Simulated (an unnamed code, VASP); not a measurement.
## Two plane-wave programs on Be

```
CELL_PARAMETERS angstrom
0.00000 1.57306 1.57306
1.57306 0.00000 1.57306
1.57306 1.57306 0.00000
ATOMIC_POSITIONS crystal
Be 0.50000 0.50000 0.50000
```

Change from the starting cell: the structure that the rattled black phosphorus type (Cmce, No. 64) fell into.

Alike in both runs: task relaxation of cell and atoms; functional PBEsol; k mesh 30 × 30 × 30; occupations gaussian, width 0.1 eV; no spin polarisation.

|  | VASP | unnamed code |
| --- | --- | --- |
| version | VASP 6.6.1 | unnamed code |
| potentials or method | VASP PAW PBE potentials, release 64 (Be) | scalar-relativistic, plane waves, PAW |
| plane-wave cutoff (eV) | 600 | 420 |
| valence electrons in the cell | 2 | 2 |

|  | VASP | unnamed code | unnamed code less VASP |
| --- | --- | --- | --- |
| gap on the k mesh at the Fermi level, each at its own relaxed structure (eV) | none | none | - |
| relaxed volume (Å³/atom) | 7.81 | 7.79 | -0.021 |
| relaxed length of the cell vector where the two differ most in proportion (Å) | 2.227 | 2.225 | -0.0020 |

VASP's potentials were made for PBE, not for PBEsol. A gap of «none» marks a metal or a gap that the smearing closes.
